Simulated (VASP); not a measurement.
# ScSn7O16 (a cell with a defect) in VASP: notebook

ScSn7O16 (a cell with a defect) is run at these levels: PBE, LDA; tasks: single point.

All numbers are computed with VASP 6.6.1; they aren't measurements. Logs are shortened: lines on timing, memory, paths and dates and some standing lists are left out, and cuts for length are marked.

## 1. The cell of the first run

The cell holds a defect, 24 atoms: a = 6.827 Å, b = 6.827 Å, c = 6.476 Å, α = 90.00°, β = 90.00°, γ = 90.00°.

## 2. Single point, PBE

The input, INCAR:

```
PREC = Accurate
ENCUT = 520
EDIFF = 1E-6
ISMEAR = -1
SIGMA = 0.01
LREAL = F
LASPH = T
NELM = 120
ALGO = Normal
ISIF = 2
LWAVE = F
LCHARG = T
GGA = PE
LELF = T
LVHAR = T
NBANDS = 120
NELECT = 206.0
GGA_COMPAT = F
```

The input, KPOINTS:

```
regular mesh
0
Gamma
  1 1 1
```

The input, POSCAR:

```
ScSn7O16
1.0
    4.8274600320      4.8274600320      0.0000000000
   -4.8274600320      4.8274600320      0.0000000000
    0.0000000000      0.0000000000      6.4759066843
Sn O Sc
7 16 1
Direct
   -0.0004240107      0.5009461762      0.2538453585
    0.4993080747      0.0013779904      0.2489626844
   -0.0004956615      0.0010089458      0.0004130121
    0.4994207209      0.5011322554      0.0004051754
   -0.0007204854      0.5010941136      0.7469706127
    0.4997013417      0.0008833027      0.7519389096
   -0.0004973201      0.0010509366      0.5004114227
    0.0030955223      0.8084141756      0.2506650885
    0.5030317645      0.3050344333      0.2475760425
   -0.0034401662      0.1934907095      0.2503235975
    0.4954317251      0.6977327881      0.2462816210
    0.3030342425      0.0047034262      0.0002310160
    0.8084178421      0.5046382447      0.0007223463
    0.1904587984      0.4975865393      0.0000682464
    0.6959701695     -0.0025599972      0.0006469098
    0.0024208772      0.8085636391      0.7504710068
    0.5034707392      0.3045208789      0.7545676393
   -0.0041398626      0.1936299716      0.7502144692
    0.4958553919      0.6972414204      0.7532744381
    0.3051586098      0.0048654766      0.5005772087
    0.8067487023      0.5044987606      0.5006007611
    0.1920794355      0.4973942567      0.5002273725
    0.6938273166     -0.0026001544      0.5002696920
    0.4994435100      0.5010736113      0.5004052864
```

Potentials or basis: VASP PAW PBE potentials, release 64 (Sn_d, O, Sc_sv).

Started as:

```console
> cat potpaw_PBE.64/Sn_d/POTCAR potpaw_PBE.64/O/POTCAR potpaw_PBE.64/Sc_sv/POTCAR > POTCAR
> mpirun -np 1 vasp_gam > vasp.out
```

OUTCAR:

```text
PREC = Accurate
   ENCUT = 520
   EDIFF = 1E-6
   ISMEAR = -1
   LREAL = F
   LASPH = T
   NELM = 120
   ISIF = 2
   GGA = PE
   NELECT = 206.0

 ion  position               nearest neighbor table
   1  1.000  0.501  0.254-  22 2.07  21 2.07  13 2.10  14 2.10  10 2.10   8 2.10   5 3.19   5 3.28

   2  0.499  0.001  0.249-  11 2.07   9 2.07  15 2.10  12 2.10  20 2.10  23 2.10   6 3.22   6 3.26

   3  1.000  0.001  0.000-  12 2.07  15 2.07  16 2.08  10 2.08  18 2.09   8 2.09   7 3.24   7 3.24

   4  0.499  0.501  0.000-  17 2.08  11 2.08  19 2.09   9 2.09  14 2.11  13 2.11  24 3.24  24 3.24

   5  0.999  0.501  0.747-  21 2.07  22 2.07  14 2.10  13 2.10  18 2.10  16 2.10   1 3.19   1 3.28

   6  0.500  0.001  0.752-  19 2.07  17 2.07  12 2.09  15 2.10  23 2.10  20 2.10   2 3.22   2 3.26

   7  1.000  0.001  0.500-   8 2.08  18 2.08  10 2.09  16 2.09  20 2.09  23 2.09   3 3.24   3 3.24

   8  0.003  0.808  0.251-   7 2.08   3 2.09   1 2.10
   9  0.503  0.305  0.248-   2 2.07   4 2.09  24 2.11
  10  0.997  0.193  0.250-   3 2.08   7 2.09   1 2.10
  11  0.495  0.698  0.246-   2 2.07   4 2.08  24 2.12
  12  0.303  0.005  0.000-   3 2.07   6 2.09   2 2.10
  13  0.808  0.505  0.001-   1 2.10   5 2.10   4 2.11
[... 8 lines left out ...]
  22  0.192  0.497  0.500-   1 2.07   5 2.07  24 2.10
  23  0.694  0.997  0.500-   7 2.09   2 2.10   6 2.10
  24  0.499  0.501  0.500-  21 2.10  22 2.10   9 2.11  19 2.12  17 2.12  11 2.12   4 3.24   4 3.24

  LATTYP: Found a simple tetragonal cell.
 ALAT       =     6.8270594491
 C/A-ratio  =     0.9485645661

  Lattice vectors:

 A1 = (   4.8274600320,   4.8274600320,   0.0000000000)
 A2 = (  -4.8274600320,   4.8274600320,   0.0000000000)
 A3 = (   0.0000000000,   0.0000000000,   6.4759066843)

Analysis of symmetry for initial positions (statically):
=====================================================================
 Subroutine PRICEL returns:
 Original cell was already a primitive cell.

 Routine SETGRP: Setting up the symmetry group for a
 simple tetragonal supercell.

 Subroutine GETGRP returns: Found  1 space group operations
 (whereof  1 operations were pure point group operations)
 out of a pool of 16 trial point group operations.

The static configuration has the point symmetry C_1 .

Analysis of symmetry for dynamics (positions and initial velocities):
=====================================================================
 Subroutine PRICEL returns:
 Original cell was already a primitive cell.

 Routine SETGRP: Setting up the symmetry group for a
 simple tetragonal supercell.

 Subroutine GETGRP returns: Found  1 space group operations
 (whereof  1 operations were pure point group operations)
 out of a pool of 16 trial point group operations.

The dynamic configuration has the point symmetry C_1 .

 Subroutine INISYM returns: Found  1 space group operations
 (whereof  1 operations are pure point group operations),
 and found     1 'primitive' translations

----------------------------------------------------------------------------------------

                                     Primitive cell

  volume of cell :     301.8339

  direct lattice vectors                    reciprocal lattice vectors
     4.827460032  4.827460032  0.000000000     0.103574136  0.103574136  0.000000000
    -4.827460032  4.827460032  0.000000000    -0.103574136  0.103574136  0.000000000
     0.000000000  0.000000000  6.475906684     0.000000000  0.000000000  0.154418531

  length of vectors
     6.827059449  6.827059449  6.475906684     0.146475947  0.146475947  0.154418531

  position of ions in fractional coordinates (direct lattice)
     0.999575989  0.500946176  0.253845359
     0.499308075  0.001377990  0.248962684
     0.999504339  0.001008946  0.000413012
     0.499420721  0.501132255  0.000405175
     0.999279515  0.501094114  0.746970613
     0.499701342  0.000883303  0.751938910
[... 16 lines left out ...]
     0.693827317  0.997399846  0.500269692
     0.499443510  0.501073611  0.500405286

  ion indices of the primitive-cell ions
   primitive index   ion index
                 1           1
                 2           2
                 3           3
                 4           4
                 5           5
                 6           6
[... 16 lines left out ...]
                23          23
                24          24

----------------------------------------------------------------------------------------

 KPOINTS: regular mesh

Automatic generation of k-mesh.
 Grid dimensions read from file:
 generate k-points for:    1    1    1

 Generating k-lattice:

  Cartesian coordinates                     Fractional coordinates (reciprocal lattice)
     0.103574136  0.103574136  0.000000000     1.000000000  0.000000000  0.000000000
    -0.103574136  0.103574136  0.000000000     0.000000000  1.000000000  0.000000000
     0.000000000  0.000000000  0.154418531     0.000000000  0.000000000  1.000000000

  Length of vectors
     0.146475947  0.146475947  0.154418531

  Shift w.r.t. Gamma in fractional coordinates (k-lattice)
     0.000000000  0.000000000  0.000000000

 Subroutine IBZKPT returns following result:
 ===========================================

 Found      1 irreducible k-points:

 Following reciprocal coordinates:
            Coordinates               Weight
  0.000000  0.000000  0.000000      1.000000
   k-points           NKPTS =      1   k-points in BZ     NKDIM =      1   number of bands    NBANDS=    120
   number of dos      NEDOS =    301   number of ions     NIONS =     24
   total plane-waves  NPLWV = 139968
   dimension x,y,z NGX =    54 NGY =   54 NGZ =   48
   dimension x,y,z NGXF=   108 NGYF=  108 NGZF=   96
   ions per type =               7  16   1
   NGX,Y,Z   is equivalent  to a cutoff of  13.15, 13.15, 12.32 a.u.
   NGXF,Y,Z  is equivalent  to a cutoff of  26.30, 26.30, 24.64 a.u.
 SYSTEM =  unknown system
   PREC   = accura    normal or accurate (medium, high low for compatibility)
   ISTART =      0    job   : 0-new  1-cont  2-samecut
   ICHARG =      2    charge: 1-file 2-atom 10-const
   ISPIN  =      1    spin polarized calculation?
   LNONCOLLINEAR =      F non collinear calculations
   LSORBIT =      F    spin-orbit coupling
   LASPH  =      T    aspherical Exc in radial PAW
   ENCUT  =  520.0 eV  38.22 Ry    6.18 a.u.  12.69 12.69 12.04*2*pi/ulx,y,z
   NELM   =    120;   NELMIN=  2; NELMDL= -5     # of ELM steps
   EDIFF  = 0.1E-05   stopping-criterion for ELM
   LREAL  =      F    real-space projection
   EDIFFG = 0.1E-04   stopping-criterion for IOM
   NSW    =      0    number of steps for IOM
   IBRION =     -1    ionic relax: 0-MD 1-quasi-New 2-CG
   NFREE  =      0    steps in history (QN), initial steepest desc. (CG)
   ISIF   =      2    stress and relaxation
   ISYM   =      2    0-nonsym 1-usesym 2-fastsym
   POTIM  = 0.5000    time-step for ionic-motion
   TEBEG  =    0.0;   TEEND  =   0.0 temperature during run
   PSTRESS=    0.0 pullay stress
   NELECT =     206.0000    total number of electrons
   NUPDOWN=      -1.0000    fix difference up-down
   EMIN   =  10.00;   EMAX   =-10.00  energy-range for DOS
   EFERMI =   0.00;   METHOD = LEGACY
   ISMEAR =    -1;   SIGMA  =   0.01  broadening in eV -4-tet -1-fermi 0-gaus
   EFERMI_NEDOS =   21; number of points for ismear=-14 and -15
   IALGO  =     38    algorithm
   IMIX   =      4    mixing-type and parameters
     AMIX     =   0.40;   BMIX     =  1.00
     AMIX_MAG =   1.60;   BMIX_MAG =  1.00
  volume/ion in A,a.u.               =      12.58        84.87
  Fermi-wavevector in a.u.,A,eV,Ry     =   1.441367  2.723789 28.266633  2.077539
  Thomas-Fermi vector in A             =   2.560007
   LORBIT       =      0    0 simple, 1 ext, 2 COOP (PROOUT), +10 PAW based schemes
   GGA     = PE    functional components
   LHFCALC =     F    Hartree Fock is set to
   AEXX    =    0.0000 exact exchange contribution
   IVDW    =     0    specifies the selected vdW correction
   LEPSILON=     F    determine dielectric tensor
   LRPA    =     F    only Hartree local field effects (RPA)
 non-spin polarized calculation
  energy-cutoff  :      520.00
  volume of cell :      301.83
 maximum number of plane-waves:      4061
 NGX is ok and might be reduce to    50

 number of electron     206.0000028 magnetization

 Free energy of the ion-electron system (eV)
  ---------------------------------------------------
  ext. energy  EPLUGINS =         0.00000000
  ---------------------------------------------------
  free energy    TOTEN  =      -146.80115904 eV

  energy without entropy =     -146.80115904  energy(sigma->0) =     -146.80115904

 E-fermi :   5.5605     XC(G=0): -10.9192

 val. band max:        5.2717334630   @ k =   0.0000   0.0000   0.0000
 cond. band min:       6.2921763795   @ k =   0.0000   0.0000   0.0000
 fundamental gap:      1.0204429165
 Fermi energy:         5.5604656631

 k-point     1 :       0.0000    0.0000    0.0000
  band No.  band energies     occupation
      1     -42.3564      2.00000
      2     -21.0842      2.00000
      3     -21.0638      2.00000
      4     -21.0367      2.00000
      5     -16.0905      2.00000
      6     -16.0364      2.00000
[... 107 lines left out ...]
    114      11.4131      0.00000
    115      11.6612      0.00000
 [bands above 115 left out]

------------------------ aborting loop because EDIFF is reached ----------------------------------------

  FORCE on cell =-STRESS in cart. coord.  units (eV):
  Direction    XX          YY          ZZ          XY          YZ          ZX
  --------------------------------------------------------------------------------------
  -------------------------------------------------------------------------------------
  Total       13.0926935     13.7592098     11.1761866      2.8970153      0.0800827     -0.0371622
  in kB       69.4978919     73.0358560     59.3247989     15.3777720      0.4250904     -0.1972623
  external PRESSURE =      67.2861823 kB  Pullay stress =       0.0000000 kB

 VOLUME and BASIS-vectors are now :
 -----------------------------------------------------------------------------
  energy-cutoff  :      520.00
  volume of cell :      301.83
      direct lattice vectors                 reciprocal lattice vectors
     4.827460032  4.827460032  0.000000000     0.103574136  0.103574136  0.000000000
    -4.827460032  4.827460032  0.000000000    -0.103574136  0.103574136  0.000000000
     0.000000000  0.000000000  6.475906684     0.000000000  0.000000000  0.154418531

 POSITION                                       TOTAL-FORCE (eV/Angst)
 -----------------------------------------------------------------------------------
      2.40712      7.24371      1.64388        -0.008913      0.000502     -0.150475
      2.40374      2.41704      1.61226         0.008403     -0.007675      0.015934
      4.82020      4.82994      0.00267         0.000497     -0.000184      0.000700
     -0.00826      4.83013      0.00262         0.000116      0.002115      0.001652
      2.40497      7.24299      4.83731         0.009662      0.000731      0.150052
      2.40802      2.41655      4.86949        -0.007752      0.002927     -0.020303
[... 16 lines left out ...]
     -1.46548      8.16433      3.23970        -0.083843     -0.069565      0.002566
     -0.00787      4.82996      3.24058        -0.004004      0.001239      0.000716
 -----------------------------------------------------------------------------------
    total drift:                                0.003300     -0.000662      0.000296

  FREE ENERGIE OF THE ION-ELECTRON SYSTEM (eV)
  ---------------------------------------------------
  free  energy   TOTEN  =      -146.8011590388 eV

  energy  without entropy=     -146.8011590388  energy(sigma->0) =     -146.80115904
```

Run time: 81 s. Hardware: 1 thread of Intel Xeon 8481C, shared host; peak memory 0.34 GiB.

Results:

- Free energy: -146.8012 eV
- Largest force: 0.383 eV/Å

Forces in eV/Å, atoms in the order of the input:
```
Sn  -0.009  0.001 -0.150
Sn   0.008 -0.008  0.016
Sn   0.000  0.000  0.001
Sn   0.000  0.002  0.002
Sn   0.010  0.001  0.150
Sn  -0.008  0.003 -0.020
Sn   0.000  0.000  0.001
O    0.021 -0.025  0.064
O   -0.156  0.129 -0.326
O   -0.036  0.028  0.084
O    0.184 -0.151 -0.243
O   -0.132 -0.116  0.005
O   -0.007 -0.005 -0.011
O    0.007  0.003  0.014
O    0.130  0.117 -0.005
O    0.034 -0.028 -0.085
O   -0.182  0.149  0.245
O   -0.022  0.026 -0.064
O    0.159 -0.131  0.320
O    0.085  0.070  0.000
O    0.109  0.127 -0.021
O   -0.109 -0.123  0.021
O   -0.084 -0.070  0.003
Sc  -0.004  0.001  0.001
```

Caveat: the k points lie up to 0.97 Å⁻¹ apart, too coarse for converged energies, forces and pressures; the cell carries a net charge on a neutralising background, which shifts energy and pressure; the cell is charged against a uniform background, so pressure and absolute levels hang on convention; spin-orbit coupling is left out, which moves the levels of the heavy elements.

## 3. Single point, LDA

The input, INCAR:

```
SYSTEM = ScSn7O16
ALGO = Normal
EDIFF = 1E-6
ENCUT = 520
GGA = CA
GGA_COMPAT = .False.
ISIF = 2
ISMEAR = -1
LASPH = .True.
LCHARG = .False.
LREAL = .False.
LWAVE = .False.
NBANDS = 120
NELECT = 206.0
NELM = 120
PREC = Accurate
SIGMA = 0.01
```

The input, KPOINTS:

```
Automatic mesh
0
Gamma
  1 1 1
  0.25 0.25 0.25
```

POSCAR is that of step 2.

Potentials or basis: VASP PAW LDA potentials, release 64 (Sn_d, O, Sc_sv).

Started as:

```console
> cat potpaw_LDA.64/Sn_d/POTCAR potpaw_LDA.64/O/POTCAR potpaw_LDA.64/Sc_sv/POTCAR > POTCAR
> mpirun -np 1 vasp_std > vasp.out
```

Run time: 4 min. Hardware: 1 thread of Intel Xeon 8481C, shared host; peak memory 0.34 GiB.

The run converged. Its results:

```
Free energy   : -168.9961 eV
Largest force : 0.164 eV/Å
```

Forces in eV/Å, atoms in the order of the input:
```
Sn  -0.009  0.000  0.017
Sn   0.008 -0.008 -0.008
Sn   0.001  0.000  0.001
Sn   0.000  0.002  0.002
Sn   0.010  0.001 -0.017
Sn  -0.008  0.004  0.004
Sn   0.000  0.000  0.001
O   -0.089  0.050 -0.008
O   -0.043 -0.006 -0.088
O    0.071 -0.050  0.012
O    0.070 -0.014 -0.008
O    0.068  0.035  0.005
O    0.083  0.044 -0.011
O   -0.082 -0.046  0.014
O   -0.071 -0.035 -0.004
O   -0.073  0.050 -0.013
O   -0.068  0.012  0.010
O    0.088 -0.049  0.007
O    0.046  0.004  0.084
O    0.084  0.033  0.000
O    0.131  0.095 -0.022
O   -0.132 -0.089  0.022
O   -0.083 -0.033  0.002
Sc  -0.003  0.001  0.001
```

Levels at points of the mesh, in eV from the Fermi level:
| k point | band 101 | band 102 | band 103 | band 104 | band 105 | band 106 |
| --- | --- | --- | --- | --- | --- | --- |
| (0.25, 0.25, 0.25) | -0.71 | -0.66 | -0.33 | 2.58 | 3.88 | 4.09 |

Caveat: the cell carries a net charge on a neutralising background, which shifts energy and pressure; the cell is charged against a uniform background, so pressure and absolute levels hang on convention; spin-orbit coupling is left out, which moves the levels of the heavy elements.
